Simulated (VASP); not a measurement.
# KF (Fm-3m) in VASP: notebook

KF is run at these levels: r2SCAN; tasks: single point.

Program: VASP 6.6.1. These are calculated values, not measurements. Logs are shortened: lines on timing, memory, paths and dates and some standing lists are left out, and cuts for length are marked.

### Step 1. The cell of the first run

The structure is cubic, space group Fm-3m (No. 225). The conventional cell has a = 5.007 Å, b = 5.007 Å, c = 5.007 Å, α = 90.00°, β = 90.00°, γ = 90.00°. K (site symmetry m-3m) has 6 F at 2.50 Å within 3.3 Å. F (site symmetry m-3m) has 6 K at 2.50 Å within 3.3 Å.

### Step 2. Single point, r2SCAN

File POSCAR:

```
KF
1.0
    2.5035847267      2.5035847267      0.0000000000
   -2.5035847267      2.5035847267      0.0000000000
    0.0000000000      2.5035847267      2.5035847267
K F
1 1
Direct
    0.0000000000      0.0000000000      0.0000000000
    0.5000000000      0.5000000000      0.0000000000
```

File INCAR.step1:

```
SYSTEM = KF
PREC     = Accurate       ! precision mode
ENCUT    = 660            ! plane-wave cutoff, eV
ISMEAR   = 0              ! smearing method
SIGMA    = 0.01           ! smearing width, eV
LREAL    = .FALSE.        ! projectors in reciprocal space
LASPH    = .TRUE.         ! aspherical terms in the spheres
NELM     = 120            ! most SCF steps
NBANDS   = 15             ! bands
GGA      = PE             ! functional
ALGO     = Normal         ! electronic algorithm
EDIFF    = 1E-5           ! SCF threshold, eV
LWAVE    = .TRUE.         ! write WAVECAR
LCHARG   = .FALSE.        ! write CHGCAR
GGA_COMPAT= .FALSE.
```

File INCAR.step2:

```
SYSTEM = KF
PREC     = Accurate       ! precision mode
ENCUT    = 660            ! plane-wave cutoff, eV
EDIFF    = 1E-6           ! SCF threshold, eV
ISMEAR   = 0              ! smearing method
SIGMA    = 0.01           ! smearing width, eV
LREAL    = .FALSE.        ! projectors in reciprocal space
LASPH    = .TRUE.         ! aspherical terms in the spheres
NELM     = 120            ! most SCF steps
ALGO     = Normal         ! electronic algorithm
ISIF     = 2              ! what is computed and relaxed
LWAVE    = .FALSE.        ! write WAVECAR
LCHARG   = .FALSE.        ! write CHGCAR
METAGGA  = R2SCAN         ! meta-GGA
LMIXTAU  = .TRUE.       
NBANDS   = 15             ! bands
ISTART   = 1            
GGA_COMPAT= .FALSE.
```

File KPOINTS:

```
Automatic mesh
0
G
  8 8 8
  0 0 0
```

Potentials or basis: VASP PAW PBE potentials, release 64 (K_sv, F).

On the command line:

```sh
$ cat potpaw_PBE.64/K_sv/POTCAR potpaw_PBE.64/F/POTCAR > POTCAR
$ cp INCAR.step1 INCAR
$ mpirun -np 1 vasp_std > vasp.out
$ cp INCAR.step2 INCAR
$ mpirun -np 1 vasp_std > vasp.out
```

OUTCAR:

```text
SYSTEM = KF
   PREC = Accurate
   ENCUT = 660
   EDIFF = 1E-6
   ISMEAR = 0
   LREAL = .FALSE.
   LASPH = .TRUE.
   NELM = 120
   ISIF = 2
   METAGGA = R2SCAN
   ISTART = 1

 ion  position               nearest neighbor table
   1  0.000  0.000  0.000-   2 2.50   2 2.50   2 2.50   2 2.50   2 2.50   2 2.50
   2  0.500  0.500  0.000-   1 2.50   1 2.50   1 2.50   1 2.50   1 2.50   1 2.50

  LATTYP: Found a face centered cubic cell.
 ALAT       =     5.0071694534

  Lattice vectors:

 A1 = (   0.0000000000,   2.5035847267,   2.5035847267)
 A2 = (   2.5035847267,   0.0000000000,   2.5035847267)
 A3 = (   2.5035847267,   2.5035847267,   0.0000000000)

Analysis of symmetry for initial positions (statically):
=====================================================================
 Subroutine PRICEL returns:
 Original cell was already a primitive cell.

 Routine SETGRP: Setting up the symmetry group for a
 face centered cubic supercell.

 Subroutine GETGRP returns: Found 48 space group operations
 (whereof 48 operations were pure point group operations)
 out of a pool of 48 trial point group operations.

The static configuration has the point symmetry O_h .

Analysis of symmetry for dynamics (positions and initial velocities):
=====================================================================
 Subroutine PRICEL returns:
 Original cell was already a primitive cell.

 Routine SETGRP: Setting up the symmetry group for a
 face centered cubic supercell.

 Subroutine GETGRP returns: Found 48 space group operations
 (whereof 48 operations were pure point group operations)
 out of a pool of 48 trial point group operations.

The dynamic configuration has the point symmetry O_h .

 Subroutine INISYM returns: Found 48 space group operations
 (whereof 48 operations are pure point group operations),
 and found     1 'primitive' translations

----------------------------------------------------------------------------------------

                                     Primitive cell

  volume of cell :      31.3846

  direct lattice vectors                    reciprocal lattice vectors
     2.503584727  2.503584727  0.000000000     0.199713632  0.199713632 -0.199713632
    -2.503584727  2.503584727  0.000000000    -0.199713632  0.199713632 -0.199713632
     0.000000000  2.503584727  2.503584727     0.000000000  0.000000000  0.399427265

  length of vectors
     3.540603475  3.540603475  3.540603475     0.345914158  0.345914158  0.399427265

  position of ions in fractional coordinates (direct lattice)
     0.000000000  0.000000000  0.000000000
     0.500000000  0.500000000  0.000000000

  ion indices of the primitive-cell ions
   primitive index   ion index
                 1           1
                 2           2

----------------------------------------------------------------------------------------

 KPOINTS: Automatic mesh

Automatic generation of k-mesh.
 Grid dimensions read from file:
 generate k-points for:    8    8    8

 Generating k-lattice:

  Cartesian coordinates                     Fractional coordinates (reciprocal lattice)
     0.024964204  0.024964204 -0.024964204     0.125000000  0.000000000  0.000000000
    -0.024964204  0.024964204 -0.024964204     0.000000000  0.125000000  0.000000000
     0.000000000  0.000000000  0.049928408     0.000000000  0.000000000  0.125000000

  Length of vectors
     0.043239270  0.043239270  0.049928408

  Shift w.r.t. Gamma in fractional coordinates (k-lattice)
     0.000000000  0.000000000  0.000000000

 Subroutine IBZKPT returns following result:
 ===========================================

 Found     29 irreducible k-points:

 Following reciprocal coordinates:
            Coordinates               Weight
  0.000000  0.000000  0.000000      1.000000
  0.125000  0.000000  0.000000      8.000000
  0.250000  0.000000  0.000000      8.000000
  0.375000  0.000000  0.000000      8.000000
  0.500000  0.000000  0.000000      4.000000
  0.125000  0.125000  0.000000     12.000000
[... 16 lines left out ...]
  0.375000  0.250000  0.125000     48.000000
  0.500000  0.250000  0.125000     24.000000
 [... further k-points ...]
   k-points           NKPTS =     29   k-points in BZ     NKDIM =     29   number of bands    NBANDS=     15
   number of dos      NEDOS =    301   number of ions     NIONS =      2
   total plane-waves  NPLWV =  27000
   dimension x,y,z NGX =    30 NGY =   30 NGZ =   30
   dimension x,y,z NGXF=    60 NGYF=   60 NGZF=   60
   ions per type =               1   1
   NGX,Y,Z   is equivalent  to a cutoff of  14.09, 14.09, 14.09 a.u.
   NGXF,Y,Z  is equivalent  to a cutoff of  28.17, 28.17, 28.17 a.u.
 SYSTEM =  KF
   PREC   = accura    normal or accurate (medium, high low for compatibility)
   ISTART =      1    job   : 0-new  1-cont  2-samecut
   ICHARG =      0    charge: 1-file 2-atom 10-const
   ISPIN  =      1    spin polarized calculation?
   LNONCOLLINEAR =      F non collinear calculations
   LSORBIT =      F    spin-orbit coupling
   LASPH  =      T    aspherical Exc in radial PAW
   ENCUT  =  660.0 eV  48.51 Ry    6.96 a.u.   7.42  7.42  7.42*2*pi/ulx,y,z
   NELM   =    120;   NELMIN=  2; NELMDL=  0     # of ELM steps
   EDIFF  = 0.1E-05   stopping-criterion for ELM
   LREAL  =      F    real-space projection
   EDIFFG = 0.1E-04   stopping-criterion for IOM
   NSW    =      0    number of steps for IOM
   IBRION =     -1    ionic relax: 0-MD 1-quasi-New 2-CG
   NFREE  =      0    steps in history (QN), initial steepest desc. (CG)
   ISIF   =      2    stress and relaxation
   ISYM   =      2    0-nonsym 1-usesym 2-fastsym
   POTIM  = 0.5000    time-step for ionic-motion
   TEBEG  =    0.0;   TEEND  =   0.0 temperature during run
   PSTRESS=    0.0 pullay stress
   NELECT =      16.0000    total number of electrons
   NUPDOWN=      -1.0000    fix difference up-down
   EMIN   =  10.00;   EMAX   =-10.00  energy-range for DOS
   EFERMI =   0.00;   METHOD = LEGACY
   ISMEAR =     0;   SIGMA  =   0.01  broadening in eV -4-tet -1-fermi 0-gaus
   EFERMI_NEDOS =   21; number of points for ismear=-14 and -15
   IALGO  =     38    algorithm
   IMIX   =      4    mixing-type and parameters
     AMIX     =   0.40;   BMIX     =  1.00
     AMIX_MAG =   1.60;   BMIX_MAG =  1.00
  volume/ion in A,a.u.               =      15.69       105.90
  Fermi-wavevector in a.u.,A,eV,Ry     =   1.307804  2.471390 23.270728  1.710350
  Thomas-Fermi vector in A             =   2.438513
   LORBIT       =      0    0 simple, 1 ext, 2 COOP (PROOUT), +10 PAW based schemes
   METAGGA = R2SCAN    functional components
   LHFCALC =     F    Hartree Fock is set to
   AEXX    =    0.0000 exact exchange contribution
   IVDW    =     0    specifies the selected vdW correction
   LEPSILON=     F    determine dielectric tensor
   LRPA    =     F    only Hartree local field effects (RPA)
 non-spin polarized calculation
 Gauss-broadening in eV      SIGMA  =   0.01
  energy-cutoff  :      660.00
  volume of cell :       31.38
 maximum number of plane-waves:      1243
 NGX is ok and might be reduce to    30

 number of electron      15.9999998 magnetization

 Free energy of the ion-electron system (eV)
  ---------------------------------------------------
  ext. energy  EPLUGINS =         0.00000000
  ---------------------------------------------------
  free energy    TOTEN  =       -14.80392055 eV

  energy without entropy =      -14.80392055  energy(sigma->0) =      -14.80392055

 E-fermi :  -2.6084     XC(G=0):  -9.9164

 val. band max:       -2.7250571781   @ k =   0.5000   0.5000   0.0000
 cond. band min:       5.2721426822   @ k =   0.0000   0.0000   0.0000
 fundamental gap:      7.9971998603
 Fermi energy:        -2.6084048099

 k-point     1 :       0.0000    0.0000    0.0000
  band No.  band energies     occupation
      1     -29.4091      2.00000
      2     -22.6205      2.00000
      3     -11.6827      2.00000
      4     -11.6827      2.00000
      5     -11.6827      2.00000
      6      -2.7440      2.00000
      7      -2.7440      2.00000
      8      -2.7440      2.00000
      9       5.2721      0.00000
     10       9.2033      0.00000
     11       9.2033      0.00000
     12       9.2033      0.00000
     13      11.3583      0.00000
     14      11.3583      0.00000
     15      15.7942      0.00000

 k-point     2 :       0.1250    0.0000    0.0000
  band No.  band energies     occupation
      1     -29.3752      2.00000
      2     -22.6571      2.00000
      3     -11.7413      2.00000
      4     -11.6890      2.00000
      5     -11.6890      2.00000
      6      -2.9191      2.00000
      7      -2.8268      2.00000
      8      -2.8268      2.00000
      9       5.7818      0.00000
     10       8.9027      0.00000
     11       9.4686      0.00000
     12       9.4686      0.00000
     13      11.5753      0.00000
     14      11.5753      0.00000
     15      16.7694      0.00000

 k-point     3 :       0.2500    0.0000    0.0000
  band No.  band energies     occupation
      1     -29.2916      2.00000
      2     -22.7473      2.00000
      3     -11.8814      2.00000
      4     -11.7040      2.00000
      5     -11.7040      2.00000
      6      -3.2948      2.00000
      7      -3.0211      2.00000
      8      -3.0211      2.00000
      9       6.9641      0.00000
     10       8.6233      0.00000
     11      10.1457      0.00000
     12      10.1457      0.00000
     13      12.2005      0.00000
     14      12.2005      0.00000
     15      18.4618      0.00000
[... 343 lines left out ...]
 k-point    23 :       0.3750    0.2500    0.1250
  band No.  band energies     occupation
      1     -29.1704      2.00000
      2     -22.8179      2.00000
      3     -12.1351      2.00000
      4     -12.0351      2.00000
      5     -11.7744      2.00000
      6      -3.4314      2.00000
      7      -3.1765      2.00000
      8      -2.8848      2.00000
      9       7.8197      0.00000
     10       8.6439      0.00000
     11      10.9689      0.00000
     12      11.6442      0.00000
     13      12.9906      0.00000
     14      14.1575      0.00000
     15      16.9235      0.00000

 k-point    24 :       0.5000    0.2500    0.1250
  band No.  band energies     occupation
      1     -29.1430      2.00000
      2     -22.8375      2.00000
      3     -12.2110      2.00000
      4     -12.0701      2.00000
      5     -11.7812      2.00000
      6      -3.4514      2.00000
      7      -3.0994      2.00000
      8      -3.0356      2.00000
      9       8.0348      0.00000
     10       8.9107      0.00000
     11      11.0708      0.00000
     12      11.8972      0.00000
     13      13.5330      0.00000
     14      14.9275      0.00000
     15      15.8769      0.00000

 [... further k-points ...]

------------------------ aborting loop because EDIFF is reached ----------------------------------------

  FORCE on cell =-STRESS in cart. coord.  units (eV):
  Direction    XX          YY          ZZ          XY          YZ          ZX
  --------------------------------------------------------------------------------------
  -------------------------------------------------------------------------------------
  Total        1.9822126      1.9822126      1.9822126     -0.0000000      0.0000000     -0.0000000
  in kB      101.1914793    101.1914793    101.1914793     -0.0000000      0.0000000     -0.0000000
  external PRESSURE =     101.1914793 kB  Pullay stress =       0.0000000 kB

 VOLUME and BASIS-vectors are now :
 -----------------------------------------------------------------------------
  energy-cutoff  :      660.00
  volume of cell :       31.38
      direct lattice vectors                 reciprocal lattice vectors
     2.503584727  2.503584727  0.000000000     0.199713632  0.199713632 -0.199713632
    -2.503584727  2.503584727  0.000000000    -0.199713632  0.199713632 -0.199713632
     0.000000000  2.503584727  2.503584727     0.000000000  0.000000000  0.399427265

 POSITION                                       TOTAL-FORCE (eV/Angst)
 -----------------------------------------------------------------------------------
      0.00000      0.00000      0.00000        -0.000000     -0.000000      0.000000
      0.00000      2.50358      0.00000         0.000000      0.000000      0.000000
 -----------------------------------------------------------------------------------
    total drift:                               -0.000000      0.000000     -0.000000

  FREE ENERGIE OF THE ION-ELECTRON SYSTEM (eV)
  ---------------------------------------------------
  free  energy   TOTEN  =       -14.8039205482 eV

  energy  without entropy=      -14.8039205482  energy(sigma->0) =      -14.80392055
```

Wall time 2.3 min (1 thread of Intel Xeon 8481C, shared host); peak memory 0.18 GiB.

Results:

- Free energy: -14.8039 eV
- Pressure: 10.1 GPa
- Band gap on the k mesh: 8.00 eV (least direct gap 8.02 eV)

Levels at points of the mesh, in eV from the valence-band top:
```
           k point  band 4  band 5  band 6  band 7  band 8  band 9  band 10  band 11  band 12  band 13
(0.00, 0.00, 0.00)   -8.96   -8.96   -0.02   -0.02   -0.02    8.00    11.93    11.93    11.93    14.08
(0.50, 0.00, 0.00)   -9.00   -9.00   -1.02   -0.56   -0.56   10.48    12.83    13.84    13.84    16.61
(0.50, 0.50, 0.00)   -9.34   -9.34   -0.05    0.00    0.00    8.84    12.36    14.15    15.66    16.34
```

Caveat: the cell stands under pressure; the PAW data sets were made with another functional, which shifts forces and pressure a little. A k mesh can miss the band edges.

### Step 3. Single point, r2SCAN

This run uses another cell than the first one, of 17.89 Å³/atom.

File POSCAR:

```
KF
1.0
    2.6154724693      2.6154724693      0.0000000000
   -2.6154724693      2.6154724693      0.0000000000
    0.0000000000      2.6154724693      2.6154724693
K F
1 1
Direct
    0.0000000000      0.0000000000      0.0000000000
    0.5000000000      0.5000000000      0.0000000000
```

File INCAR.step1:

```
PREC = Accurate
ENCUT = 660
ISMEAR = 0
SIGMA = 0.01
LREAL = False
LASPH = True
NELM = 120
NBANDS = 15
GGA = PE
ALGO = Normal
EDIFF = 1E-5
LWAVE = True
LCHARG = False
GGA_COMPAT = False
```

File INCAR.step2:

```
PREC = Accurate
ENCUT = 660
EDIFF = 1E-6
ISMEAR = 0
SIGMA = 0.01
LREAL = False
LASPH = True
NELM = 120
ALGO = Normal
ISIF = 2
LWAVE = False
LCHARG = False
METAGGA = R2SCAN
LMIXTAU = True
NBANDS = 15
ISTART = 1
GGA_COMPAT = False
```

File KPOINTS:

```
regular mesh
0
Gamma
  8 8 8
```

Potentials or basis: VASP PAW PBE potentials, release 64 (K_sv, F).

On the command line:

```sh
$ cat potpaw_PBE.64/K_sv/POTCAR potpaw_PBE.64/F/POTCAR > POTCAR
$ cp INCAR.step1 INCAR
$ mpirun -np 1 vasp_std > vasp.out
$ cp INCAR.step2 INCAR
$ mpirun -np 1 vasp_std > vasp.out
```

Wall time 63 s (1 thread of Intel Xeon 8481C, shared host); peak memory 0.19 GiB.

It converged, with:

| Item | Value |
| --- | --- |
| Free energy | -14.9643 eV |
| Pressure | 2.0 GPa |
| Band gap on the k mesh | 7.19 eV |

Levels at points of the mesh, in eV from the valence-band top:
```csv
k point,band 4,band 5,band 6,band 7,band 8,band 9,band 10,band 11,band 12,band 13
"(0.00, 0.00, 0.00)",-9.38,-9.38,0.00,0.00,0.00,7.19,11.63,11.63,11.63,13.58
"(0.50, 0.00, 0.00)",-9.42,-9.42,-0.84,-0.39,-0.39,9.95,11.75,13.23,13.23,15.72
"(0.50, 0.50, 0.00)",-9.63,-9.63,-0.16,-0.04,-0.04,8.81,11.60,12.97,14.98,15.53
```

Caveat: the PAW data sets were made with another functional, which shifts forces and pressure a little. A k mesh can miss the band edges.
